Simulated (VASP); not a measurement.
A run of VASP 6.6.1 is set up as follows.

INCAR

```
PREC     = Accurate       # precision mode
ENCUT    = 500            # plane-wave cutoff, eV
EDIFF    = 1E-6           # SCF threshold, eV
ISMEAR   = 0              # smearing method
SIGMA    = 0.2            # smearing width, eV
LREAL    = False          # projectors in reciprocal space
LASPH    = True           # aspherical terms in the spheres
NELM     = 120            # most SCF steps
ALGO     = Normal         # electronic algorithm
ISIF     = 2              # what is computed and relaxed
LWAVE    = False          # write WAVECAR
LCHARG   = False          # write CHGCAR
GGA      = PE             # functional
NBANDS   = 50             # bands
GGA_COMPAT= False
```

File KPOINTS:

```
regular mesh
0
Gamma
  5 5 2
```

File POSCAR:

```
TiGe4W
1.0
    4.5541228066      0.0000000000      0.0000000000
   -2.2770614033      3.9439860424      0.0000000000
    0.0000000000      0.0000000000      5.4350162948
Ti Ge W
1 4 1
Direct
    0.0000000000      0.0000000000      0.5000000000
    0.3333333333      0.6666666667      0.7584248885
    0.3333333333      0.6666666667      0.2415751115
    0.6666666667      0.3333333333      0.2415751115
    0.6666666667      0.3333333333      0.7584248885
    0.0000000000      0.0000000000      0.0000000000
```

Potentials or basis: VASP PAW PBE potentials, release 64 (Ti_sv, Ge_d, W_sv).

Run with:

```bash
$ cat potpaw_PBE.64/Ti_sv/POTCAR potpaw_PBE.64/Ge_d/POTCAR potpaw_PBE.64/W_sv/POTCAR > POTCAR
$ mpirun -np 1 vasp_std > vasp.out
```

Task: Estimate the pressure.

Result: 0.7 GPa.

Task: What does it give for the largest force?

Result: 0.044 eV/Å.

Stress tensor (GPa, compression positive):
```
0.69 0.00 0.00
0.00 0.69 0.00
0.00 0.00 0.61
```

Caveat: the k points lie up to 0.58 Å⁻¹ apart, too coarse for converged energies and pressures of a metal.

Timing: the PBE single point behind this (6 atoms in its input) needed 74 s (wall time) on one MPI rank of Intel Xeon 8481C. The host was shared with other jobs.
